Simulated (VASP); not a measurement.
# Ti2Se (P-3m1) in VASP: a series of runs

Runs on Ti2Se. Level: PBE. Tasks: single point.

All numbers are computed with VASP 6.6.1; they aren't measurements. Logs are shortened: lines on timing, memory, paths and dates and some standing lists are left out, and cuts for length are marked.

## 1. The cell of the first run

It takes space group P-3m1 (No. 164, trigonal). Conventional cell: a = 3.299 Å, b = 3.299 Å, c = 5.576 Å, α = 90.00°, β = 90.00°, γ = 120.00°. Within 3.4 Å of Se (site symmetry -3m) lie 6 Ti at 2.59 Å and 6 Se at 3.30 Å. Within 3.4 Å of Ti (site symmetry 3m) lie 3 Se at 2.59 Å and 9 Ti at 2.81 to 3.30 Å.

## 2. Single point, PBE

Input file INCAR:

```
SYSTEM = Ti2Se
PREC = Accurate
ENCUT = 500
EDIFF = 1E-6
ISMEAR = -1
SIGMA = 0.1
LREAL = .False.
LASPH = .True.
NELM = 120
ALGO = Normal
ISIF = 2
LWAVE = .False.
LCHARG = .True.
GGA = PE
LELF = .True.
LVHAR = .True.
NBANDS = 22
GGA_COMPAT = .False.
```

Input file KPOINTS:

```
Automatic mesh
0
Gamma
  8 8 4
  0 0 0
```

Input file POSCAR:

```
Ti2Se
1.0
    3.2994892714      0.0000000000      0.0000000000
   -1.6497446357      2.8574415285      0.0000000000
    0.0000000000      0.0000000000      5.5756650600
Se Ti
1 2
Direct
    0.0000000000      0.0000000000      0.0000000000
    0.3333333333      0.6666666667      0.3144461439
    0.6666666667      0.3333333333      0.6855538561
```

Potentials or basis: VASP PAW PBE potentials, release 64 (Se, Ti_sv).

Started as:

```console
cat potpaw_PBE.64/Se/POTCAR potpaw_PBE.64/Ti_sv/POTCAR > POTCAR
mpirun -np 1 vasp_std > vasp.out
```

OUTCAR:

```text
SYSTEM = Ti2Se
   PREC = Accurate
   ENCUT = 500
   EDIFF = 1E-6
   ISMEAR = -1
   LREAL = .False.
   LASPH = .True.
   NELM = 120
   ISIF = 2
   GGA = PE

 ion  position               nearest neighbor table
   1  0.000  0.000  0.000-   2 2.59   3 2.59   2 2.59   3 2.59   3 2.59   2 2.59
   2  0.333  0.667  0.314-   1 2.59   1 2.59   1 2.59   3 2.81   3 2.81   3 2.81
   3  0.667  0.333  0.686-   1 2.59   1 2.59   1 2.59   2 2.81   2 2.81   2 2.81

  LATTYP: Found a hexagonal cell.
 ALAT       =     3.2994892714
 C/A-ratio  =     1.6898570055

  Lattice vectors:

 A1 = (   3.2994892714,   0.0000000000,   0.0000000000)
 A2 = (  -1.6497446357,   2.8574415285,   0.0000000000)
 A3 = (   0.0000000000,   0.0000000000,   5.5756650600)

Analysis of symmetry for initial positions (statically):
=====================================================================
 Subroutine PRICEL returns:
 Original cell was already a primitive cell.

 Routine SETGRP: Setting up the symmetry group for a
 hexagonal supercell.

 Subroutine GETGRP returns: Found 12 space group operations
 (whereof 12 operations were pure point group operations)
 out of a pool of 24 trial point group operations.

The static configuration has the point symmetry D_3d.

Analysis of symmetry for dynamics (positions and initial velocities):
=====================================================================
 Subroutine PRICEL returns:
 Original cell was already a primitive cell.

 Routine SETGRP: Setting up the symmetry group for a
 hexagonal supercell.

 Subroutine GETGRP returns: Found 12 space group operations
 (whereof 12 operations were pure point group operations)
 out of a pool of 24 trial point group operations.

The dynamic configuration has the point symmetry D_3d.

 Subroutine INISYM returns: Found 12 space group operations
 (whereof 12 operations are pure point group operations),
 and found     1 'primitive' translations

----------------------------------------------------------------------------------------

                                     Primitive cell

  volume of cell :      52.5679

  direct lattice vectors                    reciprocal lattice vectors
     3.299489271  0.000000000  0.000000000     0.303077209  0.174981708  0.000000000
[... 82 lines left out ...]
   ISPIN  =      1    spin polarized calculation?
   LNONCOLLINEAR =      F non collinear calculations
   LSORBIT =      F    spin-orbit coupling
   LASPH  =      T    aspherical Exc in radial PAW
   ENCUT  =  500.0 eV  36.75 Ry    6.06 a.u.   6.02  6.02 10.17*2*pi/ulx,y,z
   NELM   =    120;   NELMIN=  2; NELMDL= -5     # of ELM steps
   EDIFF  = 0.1E-05   stopping-criterion for ELM
   LREAL  =      F    real-space projection
   EDIFFG = 0.1E-04   stopping-criterion for IOM
   NSW    =      0    number of steps for IOM
   IBRION =     -1    ionic relax: 0-MD 1-quasi-New 2-CG
   NFREE  =      0    steps in history (QN), initial steepest desc. (CG)
   ISIF   =      2    stress and relaxation
   ISYM   =      2    0-nonsym 1-usesym 2-fastsym
   POTIM  = 0.5000    time-step for ionic-motion
   TEBEG  =    0.0;   TEEND  =   0.0 temperature during run
   PSTRESS=    0.0 pullay stress
   NELECT =      30.0000    total number of electrons
   NUPDOWN=      -1.0000    fix difference up-down
   EMIN   =  10.00;   EMAX   =-10.00  energy-range for DOS
   EFERMI =   0.00;   METHOD = LEGACY
   ISMEAR =    -1;   SIGMA  =   0.10  broadening in eV -4-tet -1-fermi 0-gaus
   EFERMI_NEDOS =   21; number of points for ismear=-14 and -15
   IALGO  =     38    algorithm
   IMIX   =      4    mixing-type and parameters
     AMIX     =   0.40;   BMIX     =  1.00
     AMIX_MAG =   1.60;   BMIX_MAG =  1.00
  volume/ion in A,a.u.               =      17.52       118.25
  Fermi-wavevector in a.u.,A,eV,Ry     =   1.357923  2.566102 25.088512  1.843954
  Thomas-Fermi vector in A             =   2.484800
   LORBIT       =      0    0 simple, 1 ext, 2 COOP (PROOUT), +10 PAW based schemes
   GGA     = PE    functional components
   LHFCALC =     F    Hartree Fock is set to
   AEXX    =    0.0000 exact exchange contribution
   IVDW    =     0    specifies the selected vdW correction
   LEPSILON=     F    determine dielectric tensor
   LRPA    =     F    only Hartree local field effects (RPA)
 non-spin polarized calculation
  energy-cutoff  :      500.00
  volume of cell :       52.57
 maximum number of plane-waves:      1354
   NGX = 13   NGY = 13   NGZ = 21

 number of electron      30.0000005 magnetization

 Free energy of the ion-electron system (eV)
  ---------------------------------------------------
  ext. energy  EPLUGINS =         0.00000000
  ---------------------------------------------------
  free energy    TOTEN  =       -21.08493082 eV

  energy without entropy =      -21.03255988  energy(sigma->0) =      -21.05874535

 E-fermi :   8.2647     XC(G=0): -11.3155

 val. band max:        8.1562612898   @ k =   0.1250  -0.0000   0.2500
 cond. band min:       8.2723361029   @ k =   0.0000   0.0000   0.5000
 fundamental gap:      0.1160748130
 Fermi energy:         8.2646582004

 k-point     1 :       0.0000    0.0000    0.0000
  band No.  band energies     occupation
      1     -48.9415      2.00000
      2     -48.8559      2.00000
      3     -25.3924      2.00000
      4     -25.1083      2.00000
      5     -25.1083      2.00000
      6     -25.0352      2.00000
[... 589 lines left out ...]
     21      10.7499      0.00000
     22      11.1487      0.00000

 [... further k-points ...]

------------------------ aborting loop because EDIFF is reached ----------------------------------------

  FORCE on cell =-STRESS in cart. coord.  units (eV):
  Direction    XX          YY          ZZ          XY          YZ          ZX
  --------------------------------------------------------------------------------------
  -------------------------------------------------------------------------------------
  Total        0.7385144      0.7385144      0.8599245      0.0000000      0.0000000      0.0000000
  in kB       22.5086161     22.5086161     26.2089816      0.0000000      0.0000000      0.0000000
  external PRESSURE =      23.7420713 kB  Pullay stress =       0.0000000 kB

 VOLUME and BASIS-vectors are now :
 -----------------------------------------------------------------------------
  energy-cutoff  :      500.00
  volume of cell :       52.57
      direct lattice vectors                 reciprocal lattice vectors
     3.299489271  0.000000000  0.000000000     0.303077209  0.174981708  0.000000000
    -1.649744636  2.857441528  0.000000000     0.000000000  0.349963417  0.000000000
     0.000000000  0.000000000  5.575665060     0.000000000  0.000000000  0.179350802

 POSITION                                       TOTAL-FORCE (eV/Angst)
 -----------------------------------------------------------------------------------
      0.00000      0.00000      0.00000         0.000000      0.000000      0.000000
     -0.00000      1.90496      1.75325         0.000000     -0.000000      0.038374
      1.64974      0.95248      3.82242        -0.000000      0.000000     -0.038374
 -----------------------------------------------------------------------------------
    total drift:                                0.000000     -0.000000      0.000000

  FREE ENERGIE OF THE ION-ELECTRON SYSTEM (eV)
  ---------------------------------------------------
  free  energy   TOTEN  =       -21.0849308182 eV

  energy  without entropy=      -21.0325598791  energy(sigma->0) =      -21.05874535
```

OSZICAR:

```text
N       E                     dE             d eps       ncg     rms          rms(c)
DAV:   1     0.327597981153E+03    0.32760E+03   -0.15205E+04  1540   0.156E+03
DAV:   2     0.153520064187E+02   -0.31225E+03   -0.30240E+03  1582   0.457E+02
DAV:   3    -0.209887404157E+02   -0.36341E+02   -0.35317E+02  2740   0.129E+02
DAV:   4    -0.236641345445E+02   -0.26754E+01   -0.26613E+01  1966   0.327E+01
DAV:   5    -0.238269016859E+02   -0.16277E+00   -0.16273E+00  2244   0.655E+00    0.130E+01
DAV:   6    -0.211568350297E+02    0.26701E+01   -0.12463E+01  1886   0.323E+01    0.332E+00
DAV:   7    -0.210850146166E+02    0.71820E-01   -0.84786E-01  2184   0.653E+00    0.231E+00
DAV:   8    -0.210816735925E+02    0.33410E-02   -0.13978E-01  2184   0.247E+00    0.807E-01
DAV:   9    -0.210842616031E+02   -0.25880E-02   -0.14244E-02  2408   0.128E+00    0.234E-01
DAV:  10    -0.210849617201E+02   -0.70012E-03   -0.21514E-03  2066   0.435E-01    0.623E-02
DAV:  11    -0.210849306603E+02    0.31060E-04   -0.24146E-04  2530   0.174E-01    0.291E-02
DAV:  12    -0.210849342130E+02   -0.35528E-05   -0.46970E-05  1770   0.704E-02    0.931E-03
DAV:  13    -0.210849309324E+02    0.32806E-05   -0.26387E-06  1518   0.190E-02    0.159E-03
DAV:  14    -0.210849308182E+02    0.11421E-06   -0.85993E-07  1000   0.101E-02
   1 F= -.21084931E+02 E0= -.21058745E+02  d E =-.523709E-01
```

stdout:

```text
POSCAR found type information on POSCAR SeTi
 POSCAR found :  2 types and       3 ions
 scaLAPACK will be used
 LDA part: xc-table for (Slater+PW92), standard interpolation
 POSCAR, INCAR and KPOINTS ok, starting setup
 FFT: planning ... GRIDC
 FFT: planning ... GRID_SOFT
 FFT: planning ... GRID
 WAVECAR not read
 entering main loop
```

Wall time 50 s (1 thread of Intel Xeon 8481C, shared host); peak memory 0.18 GiB.

What came out:

```yaml
Free_energy: -21.0849 eV
Pressure: 2.4 GPa
Largest_force: 0.038 eV/Å
Band_gap_on_the_k_mesh: zero (bands 15 and 16 overlap by 0.17 eV)
```

Forces on the atoms (eV/Å):
```
Se   0.000  0.000  0.000
Ti   0.000  0.000  0.038
Ti   0.000  0.000 -0.038
```

Stress tensor (GPa, compression positive):
```
2.25 0.00 0.00
0.00 2.25 0.00
0.00 0.00 2.62
```

## 3. Single point, PBE

This run uses another cell than the first one, of 17.89 Å³/atom.

Input file INCAR:

```
PREC = Accurate ; ENCUT = 500
EDIFF = 1E-6 ; ISMEAR = -1
SIGMA = 0.1 ; LREAL = F
LASPH = T ; NELM = 120
ALGO = Normal ; ISIF = 2
LWAVE = F ; LCHARG = F
GGA = PE ; NBANDS = 22
GGA_COMPAT = F
```

Input file KPOINTS:

```
Automatic mesh
0
Gamma
  7 7 4
```

Input file POSCAR:

```
Ti2Se
1.0
    3.3216066166      0.0000000000      0.0000000000
   -1.6608033083      2.8765957114      0.0000000000
    0.0000000000      0.0000000000      5.6158268942
Se Ti
1 2
Direct
    0.0000000000      0.0000000000      0.0000000000
    0.3333333333      0.6666666667      0.3144009441
    0.6666666667      0.3333333333      0.6855990559
```

Potentials or basis: VASP PAW PBE potentials, release 64 (Se, Ti_sv).

Started as:

```console
cat potpaw_PBE.64/Se/POTCAR potpaw_PBE.64/Ti_sv/POTCAR > POTCAR
mpirun -np 1 vasp_std > vasp.out
```

Run time: 28 s. Hardware: 1 thread of Intel Xeon 8481C, shared host; peak memory 0.18 GiB.

It converged, with:

- Free energy: -21.0918 eV
- Pressure: 0.0 GPa
- Largest force: 0.023 eV/Å
- Band gap on the k mesh: zero (bands 15 and 16 overlap by 0.17 eV)

Forces on the atoms (eV/Å):
```
Se   0.000  0.000  0.000
Ti   0.000  0.000  0.023
Ti   0.000  0.000 -0.023
```

Levels at points of the mesh, in eV from the Fermi level:
```tsv
k point	band 12	band 13	band 14	band 15	band 16	band 17	band 18	band 19
(0.00, 0.00, 0.00)	-1.85	-1.85	-0.30	-0.11	-0.11	0.61	0.61	0.78
(0.00, 0.00, 0.50)	-2.13	-1.93	-0.47	0.02	0.02	1.20	1.53	1.53
```

The gap in the log of VASP goes by the Fermi energy; the results here count the filled bands.